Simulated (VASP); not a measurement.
# Nb3Sn (Pm-3n) in VASP: further runs

The runs below take Nb3Sn through single point, with LDA.

Everything below comes from runs of VASP 6.6.1. Logs are shortened: lines on timing, memory, paths and dates and some standing lists are left out, and cuts for length are marked.

**1. The cell of the first run**

Symmetry: Pm-3n, No. 223, cubic system. Conventional cell: a = 5.221 Å, b = 5.221 Å, c = 5.221 Å, α = 90.00°, β = 90.00°, γ = 90.00°. Within 3.4 Å of Nb (site symmetry -4m2) lie 10 Nb at 2.61 to 3.20 Å and 4 Sn at 2.92 Å. Within 3.8 Å of Sn (site symmetry m-3) lie 12 Nb at 2.92 Å.

**2. Single point, LDA**

File INCAR:

```
SYSTEM = Nb3Sn
ALGO     = All            ! electronic algorithm
EDIFF    = 1E-6           ! SCF threshold, eV
ENCUT    = 590            ! plane-wave cutoff, eV
GGA_COMPAT= .False.      
ISEARCH  = 1            
ISIF     = 2              ! what is computed and relaxed
ISMEAR   = 0              ! smearing method
KPAR     = 4            
LASPH    = .True.         ! aspherical terms in the spheres
LCHARG   = .False.        ! write CHGCAR
LREAL    = .False.        ! projectors in reciprocal space
LWAVE    = .False.        ! write WAVECAR
NBANDS   = 63             ! bands
NELM     = 300            ! most SCF steps
PREC     = Accurate       ! precision mode
SIGMA    = 0.1            ! smearing width, eV
```

File KPOINTS:

```
k-points
0
Gamma
  8 8 8
  0 0 0
```

File POSCAR:

```
Nb3Sn
1.0
    5.2208322498      0.0000000000      0.0000000000
    0.0000000000      5.2208322498      0.0000000000
    0.0000000000      0.0000000000      5.2208322498
Nb Sn
6 2
Direct
    0.2500000000      0.0000000000      0.5000000000
    0.5000000000      0.7500000000      0.0000000000
    0.7500000000      0.0000000000      0.5000000000
    0.5000000000      0.2500000000      0.0000000000
    0.0000000000      0.5000000000      0.7500000000
    0.0000000000      0.5000000000      0.2500000000
    0.0000000000      0.0000000000      0.0000000000
    0.5000000000      0.5000000000      0.5000000000
```

Potentials or basis: VASP PAW LDA potentials, release 64 (Nb_sv, Sn_d).

The run is started by

```bash
cat potpaw_LDA.64/Nb_sv/POTCAR potpaw_LDA.64/Sn_d/POTCAR > POTCAR
mpirun -np 4 vasp_std > vasp.out
```

OUTCAR:

```text
SYSTEM = Nb3Sn
   EDIFF = 1E-6
   ENCUT = 590
   ISIF = 2
   ISMEAR = 0
   LASPH = .True.
   LREAL = .False.
   NELM = 300
   PREC = Accurate

 ion  position               nearest neighbor table
   1  0.250  0.000  0.500-   3 2.61   3 2.61   8 2.92   7 2.92   8 2.92   7 2.92
   2  0.500  0.750  0.000-   4 2.61   4 2.61   8 2.92   8 2.92   7 2.92   7 2.92
   3  0.750  0.000  0.500-   1 2.61   1 2.61   8 2.92   7 2.92   8 2.92   7 2.92
   4  0.500  0.250  0.000-   2 2.61   2 2.61   8 2.92   8 2.92   7 2.92   7 2.92
   5  0.000  0.500  0.750-   6 2.61   6 2.61   8 2.92   7 2.92   7 2.92   8 2.92
   6  0.000  0.500  0.250-   5 2.61   5 2.61   8 2.92   7 2.92   7 2.92   8 2.92
   7  0.000  0.000  0.000-   1 2.92   2 2.92   3 2.92   4 2.92   5 2.92   6 2.92   1 2.92   3 2.92
                             5 2.92   6 2.92   2 2.92   4 2.92
   8  0.500  0.500  0.500-   1 2.92   2 2.92   3 2.92   4 2.92   5 2.92   6 2.92   2 2.92   4 2.92
                             1 2.92   3 2.92   5 2.92   6 2.92

  LATTYP: Found a simple cubic cell.
 ALAT       =     5.2208322498

  Lattice vectors:

 A1 = (   5.2208322498,   0.0000000000,   0.0000000000)
 A2 = (   0.0000000000,   5.2208322498,   0.0000000000)
 A3 = (   0.0000000000,   0.0000000000,   5.2208322498)

Analysis of symmetry for initial positions (statically):
=====================================================================
 Subroutine PRICEL returns:
 Original cell was already a primitive cell.

 Routine SETGRP: Setting up the symmetry group for a
 simple cubic supercell.

 Subroutine GETGRP returns: Found 48 space group operations
 (whereof 24 operations were pure point group operations)
 out of a pool of 48 trial point group operations.

The static configuration has the point symmetry T_h .
 The point group associated with its full space group is O_h .

Analysis of symmetry for dynamics (positions and initial velocities):
=====================================================================
 Subroutine PRICEL returns:
 Original cell was already a primitive cell.

 Routine SETGRP: Setting up the symmetry group for a
 simple cubic supercell.

 Subroutine GETGRP returns: Found 48 space group operations
 (whereof 24 operations were pure point group operations)
 out of a pool of 48 trial point group operations.

The dynamic configuration has the point symmetry T_h .
 The point group associated with its full space group is O_h .

 Subroutine INISYM returns: Found 48 space group operations
 (whereof 24 operations are pure point group operations),
 and found     1 'primitive' translations

----------------------------------------------------------------------------------------

                                     Primitive cell

  volume of cell :     142.3047

  direct lattice vectors                    reciprocal lattice vectors
     5.220832250  0.000000000  0.000000000     0.191540343  0.000000000  0.000000000
     0.000000000  5.220832250  0.000000000     0.000000000  0.191540343  0.000000000
     0.000000000  0.000000000  5.220832250     0.000000000  0.000000000  0.191540343

  length of vectors
     5.220832250  5.220832250  5.220832250     0.191540343  0.191540343  0.191540343

  position of ions in fractional coordinates (direct lattice)
     0.250000000  0.000000000  0.500000000
     0.500000000  0.750000000  0.000000000
     0.750000000  0.000000000  0.500000000
     0.500000000  0.250000000  0.000000000
     0.000000000  0.500000000  0.750000000
     0.000000000  0.500000000  0.250000000
     0.000000000  0.000000000  0.000000000
     0.500000000  0.500000000  0.500000000

  ion indices of the primitive-cell ions
   primitive index   ion index
                 1           1
                 2           2
                 3           3
                 4           4
                 5           5
                 6           6
                 7           7
                 8           8

----------------------------------------------------------------------------------------

 KPOINTS: k-points

Automatic generation of k-mesh.
 Grid dimensions read from file:
 generate k-points for:    8    8    8

 Generating k-lattice:

  Cartesian coordinates                     Fractional coordinates (reciprocal lattice)
     0.023942543  0.000000000  0.000000000     0.125000000  0.000000000  0.000000000
     0.000000000  0.023942543  0.000000000     0.000000000  0.125000000  0.000000000
     0.000000000  0.000000000  0.023942543     0.000000000  0.000000000  0.125000000

  Length of vectors
     0.023942543  0.023942543  0.023942543

  Shift w.r.t. Gamma in fractional coordinates (k-lattice)
     0.000000000  0.000000000  0.000000000

 Subroutine IBZKPT returns following result:
 ===========================================

 Found     35 irreducible k-points:

 Following reciprocal coordinates:
            Coordinates               Weight
  0.000000  0.000000  0.000000      1.000000
  0.125000  0.000000  0.000000      6.000000
  0.250000  0.000000  0.000000      6.000000
  0.375000  0.000000  0.000000      6.000000
  0.500000  0.000000  0.000000      3.000000
  0.125000  0.125000  0.000000     12.000000
[... 16 lines left out ...]
  0.375000  0.375000  0.125000     24.000000
  0.500000  0.375000  0.125000     24.000000
 [... further k-points ...]
   k-points           NKPTS =     35   k-points in BZ     NKDIM =     35   number of bands    NBANDS=     63
   number of dos      NEDOS =    301   number of ions     NIONS =      8
   total plane-waves  NPLWV =  74088
   dimension x,y,z NGX =    42 NGY =   42 NGZ =   42
   dimension x,y,z NGXF=    84 NGYF=   84 NGZF=   84
   ions per type =               6   2
   NGX,Y,Z   is equivalent  to a cutoff of  13.37, 13.37, 13.37 a.u.
   NGXF,Y,Z  is equivalent  to a cutoff of  26.75, 26.75, 26.75 a.u.
 SYSTEM =  Nb3Sn
   PREC   = accura    normal or accurate (medium, high low for compatibility)
   ISTART =      0    job   : 0-new  1-cont  2-samecut
   ICHARG =      2    charge: 1-file 2-atom 10-const
   ISPIN  =      1    spin polarized calculation?
   LNONCOLLINEAR =      F non collinear calculations
   LSORBIT =      F    spin-orbit coupling
   LASPH  =      T    aspherical Exc in radial PAW
   ENCUT  =  590.0 eV  43.36 Ry    6.59 a.u.  10.34 10.34 10.34*2*pi/ulx,y,z
   NELM   =    300;   NELMIN=  2; NELMDL= -5     # of ELM steps
   EDIFF  = 0.1E-05   stopping-criterion for ELM
   LREAL  =      F    real-space projection
   EDIFFG = 0.1E-04   stopping-criterion for IOM
   NSW    =      0    number of steps for IOM
   IBRION =     -1    ionic relax: 0-MD 1-quasi-New 2-CG
   NFREE  =      0    steps in history (QN), initial steepest desc. (CG)
   ISIF   =      2    stress and relaxation
   ISYM   =      2    0-nonsym 1-usesym 2-fastsym
   POTIM  = 0.5000    time-step for ionic-motion
   TEBEG  =    0.0;   TEEND  =   0.0 temperature during run
   PSTRESS=    0.0 pullay stress
   NELECT =     106.0000    total number of electrons
   NUPDOWN=      -1.0000    fix difference up-down
   EMIN   =  10.00;   EMAX   =-10.00  energy-range for DOS
   EFERMI =   0.00;   METHOD = LEGACY
   ISMEAR =     0;   SIGMA  =   0.10  broadening in eV -4-tet -1-fermi 0-gaus
   EFERMI_NEDOS =   21; number of points for ismear=-14 and -15
   IALGO  =     58    algorithm
   IMIX   =      4    mixing-type and parameters
     AMIX     =   0.40;   BMIX     =  1.00
     AMIX_MAG =   1.60;   BMIX_MAG =  1.00
  volume/ion in A,a.u.               =      17.79       120.04
  Fermi-wavevector in a.u.,A,eV,Ry     =   1.484011  2.804374 29.963946  2.202288
  Thomas-Fermi vector in A             =   2.597601
   LORBIT       =      0    0 simple, 1 ext, 2 COOP (PROOUT), +10 PAW based schemes
   GGA     = CA    functional components
   LHFCALC =     F    Hartree Fock is set to
   AEXX    =    0.0000 exact exchange contribution
   IVDW    =     0    specifies the selected vdW correction
   LEPSILON=     F    determine dielectric tensor
   LRPA    =     F    only Hartree local field effects (RPA)
 non-spin polarized calculation
 Gauss-broadening in eV      SIGMA  =   0.10
  energy-cutoff  :      590.00
  volume of cell :      142.30
 maximum number of plane-waves:      4680
 NGX is ok and might be reduce to    42

 number of electron     106.0000009 magnetization

 Free energy of the ion-electron system (eV)
  ---------------------------------------------------
  ext. energy  EPLUGINS =         0.00000000
  ---------------------------------------------------
  free energy    TOTEN  =       -78.25662580 eV

  energy without entropy =      -78.18361825  energy(sigma->0) =      -78.22012203

 E-fermi :  11.7456     XC(G=0): -12.7726

 val. band max:       11.7397263293   @ k =   0.1250   0.1250   0.0000
 cond. band min:      11.7517842517   @ k =   0.2500   0.0000   0.0000
 fundamental gap:      0.0120579224
 Fermi energy:        11.7456328019

 k-point     1 :       0.0000    0.0000    0.0000
  band No.  band energies     occupation
      1     -42.4606      2.00000
      2     -42.3728      2.00000
      3     -42.3728      2.00000
      4     -42.1161      2.00000
      5     -42.1161      2.00000
      6     -42.1161      2.00000
[... 55 lines left out ...]
     62      15.6990      0.00000
     63      15.7540      0.00000

 k-point     2 :       0.1250    0.0000    0.0000
  band No.  band energies     occupation
      1     -42.4551      2.00000
      2     -42.3753      2.00000
      3     -42.3655      2.00000
      4     -42.1271      2.00000
      5     -42.1161      2.00000
      6     -42.1161      2.00000
[... 55 lines left out ...]
     62      15.6068      0.00000
     63      15.6555      0.00000

 k-point     3 :       0.2500    0.0000    0.0000
  band No.  band energies     occupation
      1     -42.4412      2.00000
      2     -42.3825      2.00000
      3     -42.3429      2.00000
      4     -42.1581      2.00000
      5     -42.1161      2.00000
      6     -42.1161      2.00000
[... 1375 lines left out ...]
     62      14.6002      0.00000
     63      14.8641      0.00000

 k-point    24 :       0.5000    0.3750    0.1250
  band No.  band energies     occupation
      1     -42.3924      2.00000
      2     -42.3244      2.00000
      3     -42.2607      2.00000
      4     -42.2572      2.00000
      5     -42.2022      2.00000
      6     -42.1274      2.00000
[... 55 lines left out ...]
     62      14.4960      0.00000
     63      15.1694      0.00000

 [... further k-points ...]
[... 5 lines left out ...]
  --------------------------------------------------------------------------------------
  -------------------------------------------------------------------------------------
  Total        0.0774669      0.0774669      0.0774669      0.0000000     -0.0000000     -0.0000000
  in kB        0.8721827      0.8721827      0.8721827      0.0000000     -0.0000000     -0.0000000
  external PRESSURE =       0.8721827 kB  Pullay stress =       0.0000000 kB

 VOLUME and BASIS-vectors are now :
 -----------------------------------------------------------------------------
  energy-cutoff  :      590.00
  volume of cell :      142.30
      direct lattice vectors                 reciprocal lattice vectors
     5.220832250  0.000000000  0.000000000     0.191540343  0.000000000  0.000000000
     0.000000000  5.220832250  0.000000000     0.000000000  0.191540343  0.000000000
     0.000000000  0.000000000  5.220832250     0.000000000  0.000000000  0.191540343

 POSITION                                       TOTAL-FORCE (eV/Angst)
 -----------------------------------------------------------------------------------
      1.30521      0.00000      2.61042        -0.000000      0.000000      0.000000
      2.61042      3.91562      0.00000         0.000000      0.000000     -0.000000
      3.91562      0.00000      2.61042         0.000000     -0.000000     -0.000000
      2.61042      1.30521      0.00000        -0.000000      0.000000     -0.000000
      0.00000      2.61042      3.91562        -0.000000     -0.000000     -0.000000
      0.00000      2.61042      1.30521        -0.000000      0.000000      0.000000
      0.00000      0.00000      0.00000        -0.000000      0.000000      0.000000
      2.61042      2.61042      2.61042        -0.000000      0.000000      0.000000
 -----------------------------------------------------------------------------------
    total drift:                                0.000000     -0.000000     -0.000000

  FREE ENERGIE OF THE ION-ELECTRON SYSTEM (eV)
  ---------------------------------------------------
  free  energy   TOTEN  =       -78.2566258033 eV

  energy  without entropy=      -78.1836185130  energy(sigma->0) =      -78.22012216
```

It took 97 s on 4 MPI ranks of Intel Xeon 6975P-C (Granite Rapids), shared host; peak memory 0.7 GiB.

What came out:

| Quantity | Value |
| --- | --- |
| Free energy | -78.2566 eV |
| Pressure | 0.1 GPa |
| Band gap on the k mesh | zero (bands 53 and 54 overlap by 0.61 eV) |

Caveat: spin-orbit coupling is left out, which moves the levels of the heavy elements.

**3. Single point, LDA**

This run uses another cell than the first one, of 18.42 Å³/atom.

File INCAR:

```
  ALGO = All
  EDIFF = 1E-6
  ENCUT = 590
  GGA = CA
  GGA_COMPAT = False
  ISEARCH = 1
  ISIF = 2
  ISMEAR = 0
  KPAR = 4
  LASPH = True
  LCHARG = False
  LREAL = False
  LWAVE = False
  NBANDS = 63
  NELM = 300
  PREC = Accurate
  SIGMA = 0.1
```

File KPOINTS:

```
k-points
0
Gamma
  4 4 4
```

Edit POSCAR of step 2 so:

```diff
@@ -2,5 +2,5 @@
 1.0
-    5.2208322498      0.0000000000      0.0000000000
-    0.0000000000      5.2208322498      0.0000000000
-    0.0000000000      0.0000000000      5.2208322498
+    5.2821000000      0.0000000000      0.0000000000
+    0.0000000000      5.2821000000      0.0000000000
+    0.0000000000      0.0000000000      5.2821000000
 Nb Sn
```

Potentials or basis: VASP PAW LDA potentials, release 64 (Nb_sv, Sn_d).

The run is started by

```bash
cat potpaw_LDA.64/Nb_sv/POTCAR potpaw_LDA.64/Sn_d/POTCAR > POTCAR
mpirun -np 4 vasp_std > vasp.out
```

It took 90 s on 4 MPI ranks of Intel Xeon Platinum 8175M at 2.50GHz (Skylake/Cascade Lake), shared host; peak memory 0.33 GiB.

The run converged. Its results:

* Free energy: -78.1952 eV
* Pressure: -6.3 GPa
* Band gap on the k mesh: zero (bands 53 and 54 overlap by 0.58 eV)

Levels at points of the mesh, in eV from the Fermi level:
```csv
k point,band 51,band 52,band 53,band 54,band 55,band 56,band 57,band 58
"(0.00, 0.00, 0.00)",-0.55,-0.55,-0.10,-0.10,2.33,2.34,2.38,2.43
"(0.50, 0.00, 0.00)",-0.86,-0.86,-0.40,-0.40,1.47,1.48,2.15,2.21
"(0.50, 0.50, 0.00)",0.13,0.13,0.18,0.55,0.59,0.59,0.75,0.85
"(0.50, 0.50, 0.50)",-0.01,-0.01,0.09,0.09,0.09,0.09,0.09,0.09
```

Caveat: the cell stands under tension; spin-orbit coupling is left out, which moves the levels of the heavy elements.

The gap in the log of VASP goes by the Fermi energy; the results here count the filled bands.